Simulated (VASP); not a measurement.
## BN: single point with PBE+D3(BJ)

The system is BN.

```
B N
1.0
     2.49755    0.00000    0.00000
    -1.24877    2.16294    0.00000
     0.00000    0.00000    6.06352
B N
2 2
Direct
  0.33333 0.66667 0.25000
  0.66667 0.33333 0.75000
  0.33333 0.66667 0.75000
  0.66667 0.33333 0.25000
```

```json
{
  "Program": "VASP 6.6.1",
  "Task": "single point",
  "Functional": "PBE",
  "Dispersion": "D3(BJ)",
  "Potentials or basis": "VASP PAW PBE potentials, release 64 (B, N)",
  "Cutoff": "600 eV",
  "k mesh": "12 × 12 × 4",
  "Occupations": "gaussian, width 0.02 eV",
  "Spin": "no spin polarisation",
  "Dipole correction": "no",
  "Further INCAR settings": "ALGO = Normal; EDIFF = 1e-06; NBANDS = 16"
}
```

```
Pressure                   : 4.1 GPa
Band gap on the k mesh     : 4.11 eV (least direct gap 4.41 eV)
Dispersion energy per atom : -0.158 eV
```

Stress tensor (GPa, compression positive):
```
4.14 0.00 0.00
0.00 4.14 0.00
0.00 0.00 3.87
```

Levels at points of the mesh, in eV from the valence-band top:
| k point | band 6 | band 7 | band 8 | band 9 | band 10 | band 11 |
| --- | --- | --- | --- | --- | --- | --- |
| (0.00, 0.00, 0.00) | -1.42 | -1.33 | -1.33 | 5.88 | 11.31 | 11.46 |
| (0.50, 0.00, 0.00) | -4.12 | -1.88 | -0.30 | 4.11 | 6.07 | 9.65 |
| (0.00, 0.00, 0.50) | -1.37 | -1.37 | -1.37 | 8.74 | 8.74 | 11.59 |
| (0.50, 0.00, 0.50) | -4.20 | -1.02 | -1.02 | 4.65 | 4.65 | 9.98 |

Run time: 31 s on 1 thread of Intel(R) Xeon(R) Processor (Emerald Rapids), on a shared host, peak memory 0.18 GiB.

Caveat: the cell stands under pressure. A k mesh can miss the band edges.
